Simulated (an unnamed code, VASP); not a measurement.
**MgO in VASP and in the unnamed code**

INCAR

```
SYSTEM = MgO
PREC = Accurate
ENCUT = 520
EDIFF = 1E-6
ISMEAR = 0
SIGMA = 0.02
LREAL = .False.
LASPH = .True.
NELM = 120
ALGO = Normal
ISIF = 2
LWAVE = .False.
LCHARG = .True.
LDIPOL = .True.
IDIPOL = 3
DIPOL = 0.5 0.5 0.500
GGA = CA
LELF = .True.
LVHAR = .True.
LVACPOTAV = .True.
NBANDS = 11
GGA_COMPAT = .False.
NELMDL = -8
```

KPOINTS

```
Automatic mesh
0
Gamma
  9 9 1
  0 0 0
```

File POSCAR:

```
MgO
1.0
    3.3330000000      0.0000000000      0.0000000000
   -1.6665000000      2.8864626708      0.0000000000
    0.0000000000      0.0000000000     28.0000000000
Mg O
1 1
Direct
    0.3333333333      0.6666666667      0.5178571429
    0.6666666667      0.3333333333      0.4821428571
```

Input for the unnamed code:

```yaml
crystal:
  lattice:
    - [3.333, 0.0, 0.0]
    - [-1.6665, 2.8864626708, 0.0]
    - [0.0, 0.0, 28.0]
  atoms:
    - { symbol: Mg, position: [0.3333333333, 0.6666666667, 0.5178571429] }
    - { symbol: O, position: [0.6666666667, 0.3333333333, 0.4821428571] }
  periodic: [true, true, false]
basis:
  ecutwfc: 420
kpoints:
  mp_grid: { grid: [9, 9, 1] }
hamiltonian:
  xc: lda
  pseudopotentials: { kind: paw, paw: { folder: soft_1 } }
scf:
  occupations: { method: gaussian, width: 0.02 }
output:
  forces: true
  stress: true
  eigenvalues: true
```

Alike in both runs: task single point; functional LDA; k mesh 9 × 9 × 1; occupations gaussian, width 0.02 eV; no spin polarisation.

|  | VASP | unnamed code |
| --- | --- | --- |
| version | VASP 6.6.1 | unnamed code |
| potentials or method | VASP PAW LDA potentials, release 64 (Mg, O) | scalar-relativistic, plane waves, PAW |
| plane-wave cutoff (eV) | 520 | 420 |
| valence electrons in the cell | 8 | 16 |

|  | VASP | unnamed code | unnamed code less VASP |
| --- | --- | --- | --- |
| gap on the k mesh at the Fermi level (eV) | 0.18 | 0.19 | +0.016 |
| least direct gap on the mesh (eV) | 0.18 | 0.19 | +0.016 |
| rms of the force components (eV/Å) | 2.794 | 2.775 | -0.0193 |

The unnamed code warns that its potentials were made for another functional, while VASP's fit it. LDA's correlation is that of Perdew and Zunger in VASP and of Perdew and Wang (1992) in the unnamed code. Atom by atom the forces differ by 0.019 eV/Å (rms over components). VASP's potentials hold 8 valence electrons a cell and the unnamed code's 16, so a difference there can come from the potentials and not from the codes.

Cost of the runs:

|  | VASP | unnamed code |
| --- | --- | --- |
| wall time | not given | 4.7 s |
| run on | 1 core | 1 thread |
| processor | Intel Xeon Platinum 8259CL (Skylake/Cascade Lake) | Intel Xeon Platinum 8488C (Sapphire Rapids) |
| launch command | `mpirun -np 1 vasp_std > vasp.out` | `dft run input.yaml --threads 1 --pin off --max-ram 3072MiB --backend cpu --events-out ev --progress --plain --runs-dir out` |

Each time is that of a single run on a shared host, so it is rough. A run may also have computed things that aren't shown. The unnamed code was a development build.
